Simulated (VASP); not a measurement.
# InCuO (P-6m2) in VASP: further runs

Runs on InCuO. Level: PBE. Tasks: single point.

Everything below comes from runs of VASP 6.6.1. Logs are shortened: lines on timing, memory, paths and dates and some standing lists are left out, and cuts for length are marked.

## 1. The cell of the first run

Symmetry: P-6m2, No. 187, hexagonal system. The conventional cell has a = 4.246 Å, b = 4.246 Å, c = 3.073 Å, α = 90.00°, β = 90.00°, γ = 120.00°. In (site symmetry -6m2) has 3 Cu at 2.45 Å and 6 O at 2.89 Å and 2 In at 3.07 Å within 3.2 Å. Cu (site symmetry -6m2) has 3 In at 2.45 Å and 6 O at 2.89 Å and 2 Cu at 3.07 Å within 3.2 Å. Within 3.8 Å of O (site symmetry -6m2) lie 6 Cu at 2.89 Å and 6 In at 2.89 Å and 2 O at 3.07 Å.

The cell was generated, and may not be a known phase.

## 2. Single point, PBE, collinear spin

File INCAR:

```
SYSTEM = InCuO
PREC = Accurate ; ENCUT = 600
EDIFF = 1E-6 ; ISMEAR = 0
SIGMA = 0.15 ; LREAL = .FALSE.
LASPH = .TRUE. ; NELM = 200
ALGO = Normal ; ISIF = 2
LWAVE = .FALSE. ; LCHARG = .TRUE.
ISPIN = 2 ; MAGMOM = 0 1 0
LORBIT = 11 ; LMAXMIX = 4
GGA = PE ; LELF = .TRUE.
LVHAR = .TRUE. ; NBANDS = 26
GGA_COMPAT = .FALSE.
```

File KPOINTS:

```
regular mesh
0
G
  4 4 4
  0 0 0
```

File POSCAR:

```
InCuO
1.0
    4.2462567690      0.0000000031      0.0000000000
   -2.1231283872      3.6773662314      0.0000000000
    0.0000000000      0.0000000000      3.0730447089
In Cu O
1 1 1
Direct
    0.0000000000      0.0000000000      0.5000000000
    0.6666666667      0.3333333333      0.5000000000
    0.3333333333      0.6666666667      0.0000000000
```

Potentials or basis: VASP PAW PBE potentials, release 64 (In_d, Cu, O).

Run with:

```sh
cat potpaw_PBE.64/In_d/POTCAR potpaw_PBE.64/Cu/POTCAR potpaw_PBE.64/O/POTCAR > POTCAR
mpirun -np 1 vasp_std > vasp.out
```

OUTCAR:

```text
SYSTEM = InCuO
   PREC = Accurate
   ENCUT = 600
   EDIFF = 1E-6
   ISMEAR = 0
   LREAL = .FALSE.
   LASPH = .TRUE.
   NELM = 200
   ISIF = 2
   ISPIN = 2
   LORBIT = 11
   GGA = PE

 ion  position               nearest neighbor table
   1  0.000  0.000  0.500-   2 2.45   2 2.45   2 2.45   3 2.89   3 2.89   3 2.89   3 2.89   3 2.89
                             3 2.89
   2  0.667  0.333  0.500-   1 2.45   1 2.45   1 2.45
   3  0.333  0.667  0.000-   1 2.89   1 2.89   1 2.89   1 2.89   1 2.89   1 2.89

  LATTYP: Found a hexagonal cell.
 ALAT       =     4.2462567690
 C/A-ratio  =     0.7237067554

  Lattice vectors:

 A1 = (   4.2462567690,   0.0000000031,   0.0000000000)
 A2 = (  -2.1231283872,   3.6773662314,   0.0000000000)
 A3 = (   0.0000000000,   0.0000000000,   3.0730447089)

Analysis of symmetry for initial positions (statically):
=====================================================================
 Subroutine PRICEL returns:
 Original cell was already a primitive cell.

 Routine SETGRP: Setting up the symmetry group for a
 hexagonal supercell.

 Subroutine GETGRP returns: Found 12 space group operations
 (whereof 12 operations were pure point group operations)
 out of a pool of 24 trial point group operations.

The static configuration has the point symmetry D_3h.

Analysis of symmetry for dynamics (positions and initial velocities):
=====================================================================
 Subroutine PRICEL returns:
 Original cell was already a primitive cell.

 Routine SETGRP: Setting up the symmetry group for a
 hexagonal supercell.

 Subroutine GETGRP returns: Found 12 space group operations
 (whereof 12 operations were pure point group operations)
 out of a pool of 24 trial point group operations.

The dynamic configuration has the point symmetry D_3h.

Analysis of structural, dynamic, and magnetic symmetry:
=====================================================================
 Subroutine PRICEL returns:
 Original cell was already a primitive cell.

 Routine SETGRP: Setting up the symmetry group for a
 hexagonal supercell.

 Subroutine GETGRP returns: Found 12 space group operations
 (whereof 12 operations were pure point group operations)
 out of a pool of 24 trial point group operations.

The overall configuration has the point symmetry D_3h.

 Subroutine INISYM returns: Found 12 space group operations
 (whereof 12 operations are pure point group operations),
 and found     1 'primitive' translations

----------------------------------------------------------------------------------------

                                     Primitive cell

  volume of cell :      47.9857

  direct lattice vectors                    reciprocal lattice vectors
     4.246256769  0.000000003  0.000000000     0.235501538  0.135966877  0.000000000
    -2.123128387  3.677366231  0.000000000    -0.000000000  0.271933753  0.000000000
     0.000000000  0.000000000  3.073044709     0.000000000  0.000000000  0.325410170

  length of vectors
     4.246256769  4.246256769  3.073044709     0.271933753  0.271933753  0.325410170

  position of ions in fractional coordinates (direct lattice)
     0.000000000  0.000000000  0.500000000
     0.666666667  0.333333333  0.500000000
     0.333333333  0.666666667  0.000000000

  ion indices of the primitive-cell ions
   primitive index   ion index
                 1           1
                 2           2
                 3           3

----------------------------------------------------------------------------------------

 KPOINTS: regular mesh

Automatic generation of k-mesh.
 Grid dimensions read from file:
 generate k-points for:    4    4    4

 Generating k-lattice:

  Cartesian coordinates                     Fractional coordinates (reciprocal lattice)
     0.058875384  0.033991719  0.000000000     0.250000000 -0.000000000  0.000000000
    -0.000000000  0.067983438  0.000000000    -0.000000000  0.250000000  0.000000000
     0.000000000  0.000000000  0.081352542     0.000000000  0.000000000  0.250000000

  Length of vectors
     0.067983438  0.067983438  0.081352542

  Shift w.r.t. Gamma in fractional coordinates (k-lattice)
     0.000000000  0.000000000  0.000000000

 Subroutine IBZKPT returns following result:
 ===========================================

 Found     12 irreducible k-points:

 Following reciprocal coordinates:
            Coordinates               Weight
  0.000000  0.000000  0.000000      1.000000
  0.250000  0.000000  0.000000      6.000000
  0.500000  0.000000  0.000000      3.000000
  0.250000  0.250000  0.000000      6.000000
  0.000000  0.000000  0.250000      2.000000
  0.250000  0.000000  0.250000     12.000000
  0.500000  0.000000  0.250000      6.000000
  0.250000  0.250000  0.250000     12.000000
  0.000000  0.000000  0.500000      1.000000
  0.250000  0.000000  0.500000      6.000000
  0.500000  0.000000  0.500000      3.000000
  0.250000  0.250000  0.500000      6.000000
   k-points           NKPTS =     12   k-points in BZ     NKDIM =     12   number of bands    NBANDS=     26
   number of dos      NEDOS =    301   number of ions     NIONS =      3
   total plane-waves  NPLWV =  36288
   dimension x,y,z NGX =    36 NGY =   36 NGZ =   28
   dimension x,y,z NGXF=    72 NGYF=   72 NGZF=   56
   ions per type =               1   1   1
   NGX,Y,Z   is equivalent  to a cutoff of  14.09, 14.09, 15.15 a.u.
   NGXF,Y,Z  is equivalent  to a cutoff of  28.19, 28.19, 30.29 a.u.
 SYSTEM =  InCuO
   PREC   = accura    normal or accurate (medium, high low for compatibility)
   ISTART =      0    job   : 0-new  1-cont  2-samecut
   ICHARG =      2    charge: 1-file 2-atom 10-const
   ISPIN  =      2    spin polarized calculation?
   LNONCOLLINEAR =      F non collinear calculations
   LSORBIT =      F    spin-orbit coupling
   LASPH  =      T    aspherical Exc in radial PAW
   ENCUT  =  600.0 eV  44.10 Ry    6.64 a.u.   8.48  8.48  6.14*2*pi/ulx,y,z
   NELM   =    200;   NELMIN=  2; NELMDL= -5     # of ELM steps
   EDIFF  = 0.1E-05   stopping-criterion for ELM
   LREAL  =      F    real-space projection
   EDIFFG = 0.1E-04   stopping-criterion for IOM
   NSW    =      0    number of steps for IOM
   IBRION =     -1    ionic relax: 0-MD 1-quasi-New 2-CG
   NFREE  =      0    steps in history (QN), initial steepest desc. (CG)
   ISIF   =      2    stress and relaxation
   ISYM   =      2    0-nonsym 1-usesym 2-fastsym
   POTIM  = 0.5000    time-step for ionic-motion
   TEBEG  =    0.0;   TEEND  =   0.0 temperature during run
   PSTRESS=    0.0 pullay stress
   NELECT =      30.0000    total number of electrons
   NUPDOWN=      -1.0000    fix difference up-down
   EMIN   =  10.00;   EMAX   =-10.00  energy-range for DOS
   EFERMI =   0.00;   METHOD = LEGACY
   ISMEAR =     0;   SIGMA  =   0.15  broadening in eV -4-tet -1-fermi 0-gaus
   EFERMI_NEDOS =   21; number of points for ismear=-14 and -15
   IALGO  =     38    algorithm
   IMIX   =      4    mixing-type and parameters
     AMIX     =   0.40;   BMIX     =  1.00
     AMIX_MAG =   1.60;   BMIX_MAG =  1.00
  volume/ion in A,a.u.               =      16.00       107.94
  Fermi-wavevector in a.u.,A,eV,Ry     =   1.399838  2.645311 26.661264  1.959548
  Thomas-Fermi vector in A             =   2.522858
   LORBIT       =     11    0 simple, 1 ext, 2 COOP (PROOUT), +10 PAW based schemes
   GGA     = PE    functional components
   LHFCALC =     F    Hartree Fock is set to
   AEXX    =    0.0000 exact exchange contribution
   IVDW    =     0    specifies the selected vdW correction
   LEPSILON=     F    determine dielectric tensor
   LRPA    =     F    only Hartree local field effects (RPA)
 spin polarized calculation
 Gauss-broadening in eV      SIGMA  =   0.15
  energy-cutoff  :      600.00
  volume of cell :       47.99
 maximum number of plane-waves:      1626
 NGX is ok and might be reduce to    36
   NGX = 17   NGY = 17   NGZ = 13

 number of electron      30.0000012 magnetization       0.0006985

 number of electron      30.0000012 magnetization      -0.0000921

 Free energy of the ion-electron system (eV)
  ---------------------------------------------------
  ext. energy  EPLUGINS =         0.00000000
  ---------------------------------------------------
  free energy    TOTEN  =        -9.93429572 eV

  energy without entropy =       -9.92605486  energy(sigma->0) =       -9.93017529

 E-fermi :   5.7285     XC(G=0): -10.8523

 val. band max:        5.5443371198   @ k =   0.2500   0.2500   0.2500
 cond. band min:       5.7981158913   @ k =   0.0000   0.0000   0.5000
 fundamental gap:      0.2537787715
 Fermi energy:         5.7285226184

 spin component 1

 k-point     1 :       0.0000    0.0000    0.0000
  band No.  band energies     occupation
      1     -10.9690      1.00000
      2      -9.0345      1.00000
      3      -8.7164      1.00000
      4      -8.7164      1.00000
      5      -8.5103      1.00000
      6      -8.5103      1.00000
[... 18 lines left out ...]
     25      23.6693      0.00000
     26      23.8454      0.00000
[... 295 lines left out ...]
      3      -8.6979      1.00000
      4      -8.6678      1.00000
      5      -8.6235      1.00000
      6      -8.4680      1.00000
[... 18 lines left out ...]
     25      22.9951      0.00000
     26      24.1508      0.00000
 Fermi energy:         5.7285226184

 spin component 2

 k-point     1 :       0.0000    0.0000    0.0000
  band No.  band energies     occupation
      1     -10.9690      1.00000
      2      -9.0345      1.00000
      3      -8.7164      1.00000
      4      -8.7164      1.00000
      5      -8.5103      1.00000
      6      -8.5103      1.00000
[... 18 lines left out ...]
     25      23.6693      0.00000
     26      23.8454      0.00000
[... 296 lines left out ...]
      4      -8.6678      1.00000
      5      -8.6235      1.00000
      6      -8.4680      1.00000
[... 18 lines left out ...]
     25      22.9951      0.00000
     26      24.1559      0.00000

------------------------ aborting loop because EDIFF is reached ----------------------------------------

  FORCE on cell =-STRESS in cart. coord.  units (eV):
  Direction    XX          YY          ZZ          XY          YZ          ZX
  --------------------------------------------------------------------------------------
  -------------------------------------------------------------------------------------
  Total        0.1809092      0.1809092     -0.0047438     -0.0000000      0.0000000      0.0000000
  in kB        6.0403107      6.0403107     -0.1583897     -0.0000000      0.0000000      0.0000000
  external PRESSURE =       3.9740772 kB  Pullay stress =       0.0000000 kB

 VOLUME and BASIS-vectors are now :
 -----------------------------------------------------------------------------
  energy-cutoff  :      600.00
  volume of cell :       47.99
      direct lattice vectors                 reciprocal lattice vectors
     4.246256769  0.000000003  0.000000000     0.235501538  0.135966877  0.000000000
    -2.123128387  3.677366231  0.000000000    -0.000000000  0.271933753  0.000000000
     0.000000000  0.000000000  3.073044709     0.000000000  0.000000000  0.325410170

 POSITION                                       TOTAL-FORCE (eV/Angst)
 -----------------------------------------------------------------------------------
      0.00000      0.00000      1.53652        -0.000000     -0.000000      0.000000
      2.12313      1.22579      1.53652         0.000000      0.000000      0.000000
     -0.00000      2.45158      0.00000         0.000000     -0.000000      0.000000
 -----------------------------------------------------------------------------------
    total drift:                                0.000003     -0.000002     -0.000000

  FREE ENERGIE OF THE ION-ELECTRON SYSTEM (eV)
  ---------------------------------------------------
  free  energy   TOTEN  =        -9.9342957203 eV

  energy  without entropy=       -9.9260548629  energy(sigma->0) =       -9.93017529

 total charge

# of ion       s       p       d       tot
------------------------------------------
    1        1.027   0.496   9.881  11.404
    2        0.384   0.213   9.291   9.888
    3        1.606   3.143   0.000   4.749
--------------------------------------------------
tot          3.017   3.851  19.172  26.040

 magnetization (x)

# of ion       s       p       d       tot
------------------------------------------
    1       -0.000   0.000   0.000  -0.000
    2       -0.000   0.000  -0.000  -0.000
    3        0.000  -0.000   0.000  -0.000
--------------------------------------------------
tot         -0.000  -0.000  -0.000  -0.000
```

Run time: 64 s. Hardware: 1 thread of Intel Xeon (Emerald Rapids), shared host; peak memory 0.23 GiB.

Results:

- Free energy: -9.9343 eV
- Pressure: 0.4 GPa
- Band gap on the k mesh: 0.25 eV (least direct gap 0.50 eV)
- Net moment: 0.00 μB per cell
- Valence electrons inside the program's atomic spheres: In 11.40; Cu 9.89; O 4.75

Stress tensor (GPa, compression positive):
```
 0.60  0.00  0.00
 0.00  0.60  0.00
 0.00  0.00 -0.02
```

Caveat: the k points lie up to 0.51 Å⁻¹ apart; spin-orbit coupling is left out, which moves the levels of the heavy elements. A k mesh can miss the band edges.

(Part 1 of 2 ends here.)

The gap in the log of VASP goes by the Fermi energy; the results here count the filled bands.